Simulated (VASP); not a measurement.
KTaO3:

```
K Ta O
1.0
     3.99013    0.00000    0.00000
     0.00000    3.99013    0.00000
     0.00000    0.00000    3.99013
K Ta O
1 1 3
Direct
  0.50000 0.50000 0.50000
  0.00000 0.00000 0.00000
  0.50000 0.00000 0.00000
  0.00000 0.50000 0.00000
  0.00000 0.00000 0.50000
```

Program: VASP 6.6.1. Alike in all runs: task single point; potentials or basis VASP PAW PBE potentials, release 64 (K_sv, Ta_pv, O); no spin polarisation; cell as given; smearing gaussian 0.01 eV.

Task: Order these runs on this cell by their band gap on the k mesh, lowest first.
A. level PBEsol; k mesh 3 × 3 × 3; cutoff (eV) 600
B. level PBEsol; k mesh 4 × 4 × 4; cutoff (eV) 600
C. level r2SCAN; k mesh 4 × 4 × 4; cutoff (eV) 660

Result: B (2.06 eV), A (2.30 eV), C (2.58 eV).

Caveats: some runs use coarse meshes; spin-orbit coupling is left out, which moves the levels of the heavy elements; an odd mesh through Γ misses points on the zone boundary, where band edges can lie (at least some runs).

A k mesh can miss the band edges, odd and even meshes differently.

Wall times with 5 atoms in the input: PBEsol single point (2 runs), 16 to 30 s each; r2SCAN single point, 2.6 min. They ran on one MPI rank of Intel Xeon 8259CL. Launch command: `mpirun -np 1 vasp_std > vasp.out`. Each time covers all that its run computed. The hosts were shared, so the times are rough.
